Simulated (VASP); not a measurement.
# Eu (Fm-3m) in VASP: single point with LDA

Aim: the single point of Eu with LDA.

Everything below comes from runs of VASP 6.6.1. Logs are shortened: lines on timing, memory, paths and dates and some standing lists are left out, and cuts for length are marked.

## Step 1: The cell of the first run

It takes space group Fm-3m (No. 225, cubic). The conventional cell has a = 5.156 Å, b = 5.156 Å, c = 5.156 Å, α = 90.00°, β = 90.00°, γ = 90.00°. Eu (site symmetry m-3m) has 12 Eu at 3.65 Å within 4.8 Å.

This isn't the form of Eu at room conditions, which is bcc.

## Step 2: Single point, LDA, collinear spin, ferromagnetic start

INCAR

```
SYSTEM = Eu
ALGO = Normal
EDIFF = 1E-6
ENCUT = 600
GGA = CA
GGA_COMPAT = .FALSE.
ISIF = 2
ISMEAR = -1
ISPIN = 2
LASPH = .TRUE.
LCHARG = .TRUE.
LELF = .TRUE.
LMAXMIX = 6
LORBIT = 11
LREAL = .FALSE.
LVHAR = .TRUE.
LWAVE = .FALSE.
MAGMOM = 7
NBANDS = 18
NELM = 200
PREC = Accurate
SIGMA = 0.05
```

KPOINTS

```
k-points
0
G
  7 7 7
  0 0 0
```

POSCAR

```
Eu
1.0
    0.0000000000      2.5777558918      2.5777558918
    2.5777558918      0.0000000000      2.5777558918
    2.5777558918      2.5777558918      0.0000000000
Eu
1
Direct
    0.0000000000      0.0000000000      0.0000000000
```

Potentials or basis: VASP PAW PBE potentials, release 64 (Eu).

Launch:

```sh
$ cat potpaw_PBE.64/Eu/POTCAR > POTCAR
$ mpirun -np 1 vasp_std > vasp.out
```

OUTCAR:

```text
SYSTEM = Eu
   EDIFF = 1E-6
   ENCUT = 600
   GGA = CA
   ISIF = 2
   ISMEAR = -1
   ISPIN = 2
   LASPH = .TRUE.
   LORBIT = 11
   LREAL = .FALSE.
   NELM = 200
   PREC = Accurate

 ion  position               nearest neighbor table
   1  0.000  0.000  0.000-

  LATTYP: Found a face centered cubic cell.
 ALAT       =     5.1555117836

  Lattice vectors:

 A1 = (   0.0000000000,   2.5777558918,   2.5777558918)
 A2 = (   2.5777558918,   0.0000000000,   2.5777558918)
 A3 = (   2.5777558918,   2.5777558918,   0.0000000000)

Analysis of symmetry for initial positions (statically):
=====================================================================
 Subroutine PRICEL returns:
 Original cell was already a primitive cell.

 Routine SETGRP: Setting up the symmetry group for a
 face centered cubic supercell.

 Subroutine GETGRP returns: Found 48 space group operations
 (whereof 48 operations were pure point group operations)
 out of a pool of 48 trial point group operations.

The static configuration has the point symmetry O_h .

Analysis of symmetry for dynamics (positions and initial velocities):
=====================================================================
 Subroutine PRICEL returns:
 Original cell was already a primitive cell.

 Routine SETGRP: Setting up the symmetry group for a
 face centered cubic supercell.

 Subroutine GETGRP returns: Found 48 space group operations
 (whereof 48 operations were pure point group operations)
 out of a pool of 48 trial point group operations.

The dynamic configuration has the point symmetry O_h .

Analysis of structural, dynamic, and magnetic symmetry:
=====================================================================
 Subroutine PRICEL returns:
 Original cell was already a primitive cell.

 Routine SETGRP: Setting up the symmetry group for a
 face centered cubic supercell.

 Subroutine GETGRP returns: Found 48 space group operations
 (whereof 48 operations were pure point group operations)
 out of a pool of 48 trial point group operations.

The overall configuration has the point symmetry O_h .

 Subroutine INISYM returns: Found 48 space group operations
 (whereof 48 operations are pure point group operations),
 and found     1 'primitive' translations

----------------------------------------------------------------------------------------

                                     Primitive cell

  volume of cell :      34.2575

  direct lattice vectors                    reciprocal lattice vectors
     0.000000000  2.577755892  2.577755892    -0.193967164  0.193967164  0.193967164
     2.577755892  0.000000000  2.577755892     0.193967164 -0.193967164  0.193967164
     2.577755892  2.577755892  0.000000000     0.193967164  0.193967164 -0.193967164

  length of vectors
     3.645497343  3.645497343  3.645497343     0.335960983  0.335960983  0.335960983

  position of ions in fractional coordinates (direct lattice)
     0.000000000  0.000000000  0.000000000

  ion indices of the primitive-cell ions
   primitive index   ion index
                 1           1

----------------------------------------------------------------------------------------

 KPOINTS: k-points

Automatic generation of k-mesh.
 Grid dimensions read from file:
 generate k-points for:    7    7    7

 Generating k-lattice:

  Cartesian coordinates                     Fractional coordinates (reciprocal lattice)
    -0.027709595  0.027709595  0.027709595     0.142857143  0.000000000  0.000000000
     0.027709595 -0.027709595  0.027709595     0.000000000  0.142857143  0.000000000
     0.027709595  0.027709595 -0.027709595     0.000000000  0.000000000  0.142857143

  Length of vectors
     0.047994426  0.047994426  0.047994426

  Shift w.r.t. Gamma in fractional coordinates (k-lattice)
     0.000000000  0.000000000  0.000000000

 Subroutine IBZKPT returns following result:
 ===========================================

 Found     20 irreducible k-points:

 Following reciprocal coordinates:
            Coordinates               Weight
  0.000000  0.000000  0.000000      1.000000
  0.142857  0.000000  0.000000      8.000000
  0.285714  0.000000  0.000000      8.000000
  0.428571  0.000000  0.000000      8.000000
  0.142857  0.142857  0.000000      6.000000
  0.285714  0.142857  0.000000     24.000000
[... 12 lines left out ...]
 -0.428571  0.428571  0.142857     24.000000
 -0.285714  0.428571  0.142857     24.000000
   k-points           NKPTS =     20   k-points in BZ     NKDIM =     20   number of bands    NBANDS=     18
   number of dos      NEDOS =    301   number of ions     NIONS =      1
   total plane-waves  NPLWV =  27000
   dimension x,y,z NGX =    30 NGY =   30 NGZ =   30
   dimension x,y,z NGXF=    60 NGYF=   60 NGZF=   60
   ions per type =               1
   NGX,Y,Z   is equivalent  to a cutoff of  13.68, 13.68, 13.68 a.u.
   NGXF,Y,Z  is equivalent  to a cutoff of  27.36, 27.36, 27.36 a.u.
 SYSTEM =  Eu
   PREC   = accura    normal or accurate (medium, high low for compatibility)
   ISTART =      0    job   : 0-new  1-cont  2-samecut
   ICHARG =      2    charge: 1-file 2-atom 10-const
   ISPIN  =      2    spin polarized calculation?
   LNONCOLLINEAR =      F non collinear calculations
   LSORBIT =      F    spin-orbit coupling
   LASPH  =      T    aspherical Exc in radial PAW
   ENCUT  =  600.0 eV  44.10 Ry    6.64 a.u.   7.28  7.28  7.28*2*pi/ulx,y,z
   NELM   =    200;   NELMIN=  2; NELMDL= -5     # of ELM steps
   EDIFF  = 0.1E-05   stopping-criterion for ELM
   LREAL  =      F    real-space projection
   EDIFFG = 0.1E-04   stopping-criterion for IOM
   NSW    =      0    number of steps for IOM
   IBRION =     -1    ionic relax: 0-MD 1-quasi-New 2-CG
   NFREE  =      0    steps in history (QN), initial steepest desc. (CG)
   ISIF   =      2    stress and relaxation
   ISYM   =      2    0-nonsym 1-usesym 2-fastsym
   POTIM  = 0.5000    time-step for ionic-motion
   TEBEG  =    0.0;   TEEND  =   0.0 temperature during run
   PSTRESS=    0.0 pullay stress
   NELECT =      17.0000    total number of electrons
   NUPDOWN=      -1.0000    fix difference up-down
   EMIN   =  10.00;   EMAX   =-10.00  energy-range for DOS
   EFERMI =   0.00;   METHOD = LEGACY
   ISMEAR =    -1;   SIGMA  =   0.05  broadening in eV -4-tet -1-fermi 0-gaus
   EFERMI_NEDOS =   21; number of points for ismear=-14 and -15
   IALGO  =     38    algorithm
   IMIX   =      4    mixing-type and parameters
     AMIX     =   0.40;   BMIX     =  1.00
     AMIX_MAG =   1.60;   BMIX_MAG =  1.00
  volume/ion in A,a.u.               =      34.26       231.18
  Fermi-wavevector in a.u.,A,eV,Ry     =   1.296103  2.449279 22.856178  1.679882
  Thomas-Fermi vector in A             =   2.427580
   LORBIT       =     11    0 simple, 1 ext, 2 COOP (PROOUT), +10 PAW based schemes
   GGA     = CA    functional components
   LHFCALC =     F    Hartree Fock is set to
   AEXX    =    0.0000 exact exchange contribution
   IVDW    =     0    specifies the selected vdW correction
   LEPSILON=     F    determine dielectric tensor
   LRPA    =     F    only Hartree local field effects (RPA)
 spin polarized calculation
  energy-cutoff  :      600.00
  volume of cell :       34.26
 maximum number of plane-waves:      1155
 NGX is ok and might be reduce to    30

 number of electron      17.0000001 magnetization       7.4713296

 Free energy of the ion-electron system (eV)
  ---------------------------------------------------
  ext. energy  EPLUGINS =         0.00000000
  ---------------------------------------------------
  free energy    TOTEN  =       -11.43105025 eV

  energy without entropy =      -11.41778434  energy(sigma->0) =      -11.42441729

 E-fermi :   2.6292     XC(G=0):  -9.9769

 val. band max:        2.5623664854   @ k =  -0.4286   0.2857   0.0000
 cond. band min:       2.6627139961   @ k =   0.4286   0.4286   0.0000
 fundamental gap:      0.1003475107
 Fermi energy:         2.6292492011

 spin component 1

 k-point     1 :       0.0000    0.0000    0.0000
  band No.  band energies     occupation
      1     -38.5836      1.00000
      2     -17.0779      1.00000
      3     -17.0779      1.00000
      4     -17.0779      1.00000
      5      -1.9938      1.00000
      6       1.9553      1.00000
[... 10 lines left out ...]
     17       6.8532      0.00000
     18      11.8769      0.00000

 k-point     2 :       0.1429    0.0000    0.0000
  band No.  band energies     occupation
      1     -38.5682      1.00000
      2     -17.2540      1.00000
      3     -17.0994      1.00000
      4     -17.0994      1.00000
      5      -1.4452      1.00000
      6       1.9443      1.00000
[... 10 lines left out ...]
     17       6.6410      0.00000
     18      12.7556      0.00000
[... 358 lines left out ...]
 k-point    20 :      -0.2857    0.4286    0.1429
  band No.  band energies     occupation
      1     -38.4760      1.00000
      2     -17.6804      1.00000
      3     -17.6290      1.00000
      4     -17.3559      1.00000
      5       1.6682      1.00000
      6       2.0594      0.99999
[... 10 lines left out ...]
     17       9.6436      0.00000
     18      11.5648      0.00000
 Fermi energy:         2.6292492011

 spin component 2

 k-point     1 :       0.0000    0.0000    0.0000
  band No.  band energies     occupation
      1     -35.7343      1.00000
      2     -14.8214      1.00000
      3     -14.8214      1.00000
      4     -14.8214      1.00000
      5      -1.0594      1.00000
      6       5.6098      0.00000
[... 10 lines left out ...]
     17       8.1003      0.00000
     18      13.3183      0.00000

 k-point     2 :       0.1429    0.0000    0.0000
  band No.  band energies     occupation
      1     -35.7156      1.00000
      2     -15.0342      1.00000
      3     -14.8466      1.00000
      4     -14.8466      1.00000
      5      -0.4834      1.00000
      6       4.8212      0.00000
[... 10 lines left out ...]
     17       7.9971      0.00000
     18      14.0064      0.00000
[... 358 lines left out ...]
 k-point    20 :      -0.2857    0.4286    0.1429
  band No.  band energies     occupation
      1     -35.6027      1.00000
      2     -15.5356      1.00000
      3     -15.4760      1.00000
      4     -15.1505      1.00000
      5       2.7643      0.06292
      6       3.6091      0.00000
[... 10 lines left out ...]
     17      11.0382      0.00000
     18      12.9733      0.00000

------------------------ aborting loop because EDIFF is reached ----------------------------------------

  FORCE on cell =-STRESS in cart. coord.  units (eV):
  Direction    XX          YY          ZZ          XY          YZ          ZX
  --------------------------------------------------------------------------------------
  -------------------------------------------------------------------------------------
  Total       -0.0436212     -0.0436212     -0.0436212      0.0000000     -0.0000000     -0.0000000
  in kB       -2.0401067     -2.0401067     -2.0401067      0.0000000     -0.0000000     -0.0000000
  external PRESSURE =      -2.0401067 kB  Pullay stress =       0.0000000 kB

 VOLUME and BASIS-vectors are now :
 -----------------------------------------------------------------------------
  energy-cutoff  :      600.00
  volume of cell :       34.26
      direct lattice vectors                 reciprocal lattice vectors
     0.000000000  2.577755892  2.577755892    -0.193967164  0.193967164  0.193967164
     2.577755892  0.000000000  2.577755892     0.193967164 -0.193967164  0.193967164
     2.577755892  2.577755892  0.000000000     0.193967164  0.193967164 -0.193967164

 POSITION                                       TOTAL-FORCE (eV/Angst)
 -----------------------------------------------------------------------------------
      0.00000      0.00000      0.00000         0.000000      0.000000      0.000000
 -----------------------------------------------------------------------------------
    total drift:                               -0.000000     -0.000000      0.000000

  FREE ENERGIE OF THE ION-ELECTRON SYSTEM (eV)
  ---------------------------------------------------
  free  energy   TOTEN  =       -11.4310502485 eV

  energy  without entropy=      -11.4177843408  energy(sigma->0) =      -11.42441729

 total charge

# of ion       s       p       d       f       tot
--------------------------------------------------
    1        2.091   5.635   0.432   6.578  14.737

 magnetization (x)

# of ion       s       p       d       f       tot
--------------------------------------------------
    1        0.007  -0.055   0.228   6.573   6.753
```

Wall time 87 s (1 thread of Intel Xeon 8481C, shared host); peak memory 0.18 GiB.

What came out:

| Property | Result |
| --- | --- |
| Free energy | -11.4311 eV |
| Pressure | -0.2 GPa |
| Net moment | 7.47 μB per cell |
| Site moments | Eu +6.75 μB |
| Valence electrons inside the program's atomic spheres | Eu 14.74 |

Caveat: the PAW data sets were made with another functional, which shifts forces and pressure a little; spin-orbit coupling is left out, which moves the levels of the heavy elements; semilocal functionals describe open f shells poorly, which spoils levels, moments and volumes. The state reached can hang on the start; a lower one may exist.
